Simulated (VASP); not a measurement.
# BaSr in VASP: notebook

BaSr is run at these levels: PBE; tasks: single point.

Everything below comes from runs of VASP 6.6.1. Logs are shortened: lines on timing, memory, paths and dates and some standing lists are left out, and cuts for length are marked.

### Step 1. The cell of the first run

The cell holds a sheet with vacuum, 2 atoms: a = 4.360 Å, b = 4.360 Å, c = 28.415 Å, α = 90.00°, β = 90.00°, γ = 120.00°.

### Step 2. Single point, PBE

File INCAR:

```
ALGO     = Normal         # electronic algorithm
DIPOL    = 0.5 0.5 0.299
EDIFF    = 1E-6           # SCF threshold, eV
ENCUT    = 400            # plane-wave cutoff, eV
GGA      = PE             # functional
GGA_COMPAT= F            
IDIPOL   = 3            
ISIF     = 2              # what is computed and relaxed
ISMEAR   = 0              # smearing method
LASPH    = T              # aspherical terms in the spheres
LCHARG   = T              # write CHGCAR
LDIPOL   = T            
LELF     = T              # ELF
LREAL    = F              # projectors in reciprocal space
LVACPOTAV= T            
LVHAR    = T            
LWAVE    = F              # write WAVECAR
NBANDS   = 17             # bands
NELM     = 120            # most SCF steps
NELMDL   = -8           
PREC     = Accurate       # precision mode
SIGMA    = 0.1            # smearing width, eV
```

File KPOINTS:

```
k-points
0
Gamma
  3 3 1
```

File POSCAR:

```
BaSr
1.0
    4.3598504720      0.0000000000      0.0000000000
   -2.1799252360      3.7757412655      0.0000000000
    0.0000000000      0.0000000000     28.4149145200
Ba Sr
1 1
Direct
    0.6666666667      0.3333333333      0.3590466274
    0.3333333333      0.6666666667      0.2392307310
```

Potentials or basis: VASP PAW PBE potentials, release 64 (Ba_sv, Sr_sv).

The run is started by

```sh
$ cat potpaw_PBE.64/Ba_sv/POTCAR potpaw_PBE.64/Sr_sv/POTCAR > POTCAR
$ mpirun -np 1 vasp_std > vasp.out
```

OUTCAR:

```text
EDIFF = 1E-6
   ENCUT = 400
   GGA = PE
   ISIF = 2
   ISMEAR = 0
   LASPH = T
   LREAL = F
   NELM = 120
   NELMDL = -8
   PREC = Accurate

 ion  position               nearest neighbor table
   1  0.667  0.333  0.359-   2 4.23   2 4.23   2 4.23
   2  0.333  0.667  0.239-   1 4.23   1 4.23   1 4.23

  LATTYP: Found a hexagonal cell.
 ALAT       =     4.3598504720
 C/A-ratio  =     6.5174057465

  Lattice vectors:

 A1 = (   4.3598504720,   0.0000000000,   0.0000000000)
 A2 = (  -2.1799252360,   3.7757412655,   0.0000000000)
 A3 = (   0.0000000000,   0.0000000000,  28.4149145200)

Analysis of symmetry for initial positions (statically):
=====================================================================
 Subroutine PRICEL returns:
 Original cell was already a primitive cell.

 Routine SETGRP: Setting up the symmetry group for a
 hexagonal supercell.

 Subroutine GETGRP returns: Found  6 space group operations
 (whereof  6 operations were pure point group operations)
 out of a pool of 24 trial point group operations.

The static configuration has the point symmetry C_3v.

Analysis of symmetry for dynamics (positions and initial velocities):
=====================================================================
 Subroutine PRICEL returns:
 Original cell was already a primitive cell.

 Routine SETGRP: Setting up the symmetry group for a
 hexagonal supercell.

 Subroutine GETGRP returns: Found  6 space group operations
 (whereof  6 operations were pure point group operations)
 out of a pool of 24 trial point group operations.

The dynamic configuration has the point symmetry C_3v.

 Subroutine INISYM returns: Found  6 space group operations
 (whereof  6 operations are pure point group operations),
 and found     1 'primitive' translations

----------------------------------------------------------------------------------------

                                     Primitive cell

  volume of cell :     467.7569

  direct lattice vectors                    reciprocal lattice vectors
     4.359850472  0.000000000  0.000000000     0.229365664  0.132424328  0.000000000
    -2.179925236  3.775741266  0.000000000     0.000000000  0.264848656  0.000000000
     0.000000000  0.000000000 28.414914520     0.000000000  0.000000000  0.035192786

  length of vectors
     4.359850472  4.359850472 28.414914520     0.264848656  0.264848656  0.035192786
[... 60 lines left out ...]
   LREAL  =      F    real-space projection
   EDIFFG = 0.1E-04   stopping-criterion for IOM
   NSW    =      0    number of steps for IOM
   IBRION =     -1    ionic relax: 0-MD 1-quasi-New 2-CG
   NFREE  =      0    steps in history (QN), initial steepest desc. (CG)
   ISIF   =      2    stress and relaxation
   ISYM   =      2    0-nonsym 1-usesym 2-fastsym
   POTIM  = 0.5000    time-step for ionic-motion
   TEBEG  =    0.0;   TEEND  =   0.0 temperature during run
   PSTRESS=    0.0 pullay stress
   NELECT =      20.0000    total number of electrons
   NUPDOWN=      -1.0000    fix difference up-down
   EMIN   =  10.00;   EMAX   =-10.00  energy-range for DOS
   EFERMI =   0.00;   METHOD = LEGACY
   ISMEAR =     0;   SIGMA  =   0.10  broadening in eV -4-tet -1-fermi 0-gaus
   EFERMI_NEDOS =   21; number of points for ismear=-14 and -15
   IALGO  =     38    algorithm
   IMIX   =      4    mixing-type and parameters
     AMIX     =   0.40;   BMIX     =  1.00
     AMIX_MAG =   1.60;   BMIX_MAG =  1.00
  volume/ion in A,a.u.               =     233.88      1578.29
  Fermi-wavevector in a.u.,A,eV,Ry     =   0.572460  1.081792  4.458764  0.327710
  Thomas-Fermi vector in A             =   1.613341
   LORBIT       =      0    0 simple, 1 ext, 2 COOP (PROOUT), +10 PAW based schemes
   GGA     = PE    functional components
   LHFCALC =     F    Hartree Fock is set to
   AEXX    =    0.0000 exact exchange contribution
   IVDW    =     0    specifies the selected vdW correction
   LEPSILON=     F    determine dielectric tensor
   LRPA    =     F    only Hartree local field effects (RPA)
 non-spin polarized calculation
 Gauss-broadening in eV      SIGMA  =   0.10
  energy-cutoff  :      400.00
  volume of cell :      467.76
 maximum number of plane-waves:      8535
   NGX = 15   NGY = 15   NGZ = 93

 dipolmoment           0.000000      0.000000      0.037051 electrons x Angstroem

 number of electron      20.0000001 magnetization

 dipolmoment           0.000000      0.000000     -0.005283 electrons x Angstroem

 Free energy of the ion-electron system (eV)
  ---------------------------------------------------
  ext. energy  EPLUGINS =         0.00000000
  ---------------------------------------------------
  free energy    TOTEN  =        -2.78312227 eV

  energy without entropy =       -2.73884334  energy(sigma->0) =       -2.76098281

 E-fermi :  -1.2518     XC(G=0):  -2.3954

 val. band max:       -1.3842428997   @ k =   0.3333   0.3333   0.0000
 cond. band min:      -1.2264051176   @ k =   0.3333   0.3333   0.0000
 fundamental gap:      0.1578377821
 Fermi energy:        -1.2517770182

 k-point     1 :       0.0000    0.0000    0.0000
  band No.  band energies     occupation
      1     -38.3067      2.00000
      2     -30.4092      2.00000
      3     -20.3547      2.00000
      4     -20.1849      2.00000
      5     -20.1849      2.00000
      6     -15.6951      2.00000
[... 37 lines left out ...]
      4     -20.2679      2.00000
      5     -20.2666      2.00000
      6     -15.6425      2.00000
[... 9 lines left out ...]
     16       1.1624      0.00000
     17       1.5464      0.00000

------------------------ aborting loop because EDIFF is reached ----------------------------------------

  FORCE on cell =-STRESS in cart. coord.  units (eV):
  Direction    XX          YY          ZZ          XY          YZ          ZX
  --------------------------------------------------------------------------------------
  -------------------------------------------------------------------------------------
  Total        0.0385538      0.0385538     -0.1105764      0.0000000      0.0000000      0.0000000
  in kB        0.1320560      0.1320560     -0.3787500      0.0000000      0.0000000      0.0000000
  external PRESSURE =      -0.0382127 kB  Pullay stress =       0.0000000 kB

 VOLUME and BASIS-vectors are now :
 -----------------------------------------------------------------------------
  energy-cutoff  :      400.00
  volume of cell :      467.76
      direct lattice vectors                 reciprocal lattice vectors
     4.359850472  0.000000000  0.000000000     0.229365664  0.132424328  0.000000000
    -2.179925236  3.775741266  0.000000000     0.000000000  0.264848656  0.000000000
     0.000000000  0.000000000 28.414914520     0.000000000  0.000000000  0.035192786

 POSITION                                       TOTAL-FORCE (eV/Angst)
 -----------------------------------------------------------------------------------
      2.17993      1.25858     10.20228         0.000000     -0.000000     -0.028765
     -0.00000      2.51716      6.79772        -0.000000      0.000000      0.028765
 -----------------------------------------------------------------------------------
    total drift:                                0.000000     -0.000000      0.000013

  FREE ENERGIE OF THE ION-ELECTRON SYSTEM (eV)
  ---------------------------------------------------
  free  energy   TOTEN  =        -2.7831222735 eV

  energy  without entropy=       -2.7388433398  energy(sigma->0) =       -2.76098281

 vacuum level on the upper side and lower side of the slab         1.098         1.157
```

It used 56 s of CPU time on 1 thread of Intel(R) Xeon(R) Processor (Emerald Rapids) (shared host).

What came out:

```
Free energy   : -2.7831 eV
Largest force : 0.029 eV/Å
```

Forces in eV/Å, atoms in the order of the input:
```
Ba   0.000  0.000 -0.029
Sr   0.000  0.000  0.029
```

Levels at points of the mesh, in eV from the Fermi level:
```tsv
k point	band 8	band 9	band 10	band 11	band 12	band 13
(0.00, 0.00, 0.00)	-14.08	-2.99	-1.79	0.21	0.32	1.42
```

Caveat: the k points lie up to 0.55 Å⁻¹ apart; spin-orbit coupling is left out, which moves the levels of the heavy elements.

### Step 3. Single point, PBE

File INCAR:

```
SYSTEM = BaSr
PREC = Accurate
ENCUT = 400
EDIFF = 1E-6
ISMEAR = 0
SIGMA = 0.1
LREAL = .FALSE.
LASPH = .TRUE.
NELM = 120
ALGO = Normal
ISIF = 2
LWAVE = .FALSE.
LCHARG = .TRUE.
LDIPOL = .TRUE.
IDIPOL = 3
DIPOL = 0.5 0.5 0.299
GGA = PE
LELF = .TRUE.
LVHAR = .TRUE.
LVACPOTAV = .TRUE.
NBANDS = 17
GGA_COMPAT = .FALSE.
NELMDL = -8
```

File KPOINTS:

```
regular mesh
0
G
  6 6 1
  0 0 0
```

POSCAR is that of step 2.

Potentials or basis: VASP PAW PBE potentials, release 64 (Ba_sv, Sr_sv).

The run is started by

```sh
$ cat potpaw_PBE.64/Ba_sv/POTCAR potpaw_PBE.64/Sr_sv/POTCAR > POTCAR
$ mpirun -np 1 vasp_std > vasp.out
```

Run time: 96 s. Hardware: 1 thread of Intel Xeon 8481C, shared host; peak memory 0.37 GiB.

The run converged. Its results:

| Quantity | Value |
| --- | --- |
| Free energy | -2.8782 eV |
| Largest force | 0.033 eV/Å |
| Band gap on the k mesh | zero (bands 10 and 11 overlap by 0.06 eV) |

Forces in eV/Å, atoms in the order of the input:
```
Ba   0.000  0.000 -0.033
Sr   0.000  0.000  0.033
```

Levels at points of the mesh, in eV from the Fermi level:
```csv
k point,band 8,band 9,band 10,band 11,band 12,band 13
"(0.00, 0.00, 0.00)",-14.01,-2.96,-1.74,0.21,0.39,1.45
"(0.50, 0.00, 0.00)",-14.12,-0.85,-0.66,0.01,0.50,0.87
```

Caveat: spin-orbit coupling is left out, which moves the levels of the heavy elements.

### Step 4. Single point, PBE

This run uses another cell than the first one.

File INCAR:

```
SYSTEM = BaSr
ALGO     = Normal         ! electronic algorithm
DIPOL    = 0.5 0.5 0.500
EDIFF    = 1E-6           ! SCF threshold, eV
ENCUT    = 400            ! plane-wave cutoff, eV
GGA      = PE             ! functional
GGA_COMPAT= .False.      
IDIPOL   = 3            
ISIF     = 2              ! what is computed and relaxed
ISMEAR   = 0              ! smearing method
LASPH    = .True.         ! aspherical terms in the spheres
LCHARG   = .False.        ! write CHGCAR
LDIPOL   = .True.       
LREAL    = .False.        ! projectors in reciprocal space
LWAVE    = .False.        ! write WAVECAR
NBANDS   = 17             ! bands
NELM     = 120            ! most SCF steps
NELMDL   = -8           
PREC     = Accurate       ! precision mode
SIGMA    = 0.1            ! smearing width, eV
```

File KPOINTS:

```
k-points
0
Gamma
  3 3 1
  0 0 0
```

File POSCAR:

```
BaSr
1.0
    6.4777876600      0.0000000000      0.0000000000
   -3.2388938300      5.6099298400      0.0000000000
    0.0000000000      0.0000000000     17.0000000000
Ba Sr
1 1
Direct
    0.6666666700      0.3333333300      0.5678663900
    0.3333333300      0.6666666700      0.4321336100
```

The run is started by

```sh
$ cat potpaw_PBE.64/Ba_sv/POTCAR potpaw_PBE.64/Sr_sv/POTCAR > POTCAR
$ mpirun -np 1 vasp_std > vasp.out
```

Run time: 64 s. Hardware: 1 thread of Intel Xeon 8481C, shared host; peak memory 0.43 GiB.

It converged, with:

```
Free energy   : -1.3797 eV
Largest force : 0.104 eV/Å
```

Forces on the atoms (eV/Å):
```
Ba   0.000  0.000  0.104
Sr   0.000  0.000 -0.104
```

Levels at points of the mesh, in eV from the Fermi level:
```csv
k point,band 7,band 8,band 9,band 10,band 11,band 12,band 13,band 14
"(0.00, 0.00, 0.00)",-15.15,-15.15,-1.99,-0.26,0.58,0.58,0.77,0.78
```

Caveat: the k points lie up to 0.37 Å⁻¹ apart; spin-orbit coupling is left out, which moves the levels of the heavy elements.

### Step 5. Summary

```csv
cell,k mesh,largest force (eV/Å)
"a = 4.360, b = 4.360, c = 28.415 Å, angles 90.0, 90.0, 120.0°, 2 atoms, atomic positions A",3 × 3 × 1,0.03
"a = 4.360, b = 4.360, c = 28.415 Å, angles 90.0, 90.0, 120.0°, 2 atoms, atomic positions A",6 × 6 × 1,0.03
"a = 6.478, b = 6.478, c = 17.000 Å, angles 90.0, 90.0, 120.0°, 2 atoms, atomic positions B",3 × 3 × 1,0.10
```

Alike in all rows: task single point; level PBE; potentials or basis VASP PAW PBE potentials, release 64 (Ba_sv, Sr_sv); no spin polarisation; cutoff (eV) 400; smearing gaussian 0.1 eV.

Caveats: some runs use coarse meshes; spin-orbit coupling is left out, which moves the levels of the heavy elements.

Absolute energies hang on the potentials; compare differences alone.

The gap in the log of VASP goes by the Fermi energy; the results here count the filled bands.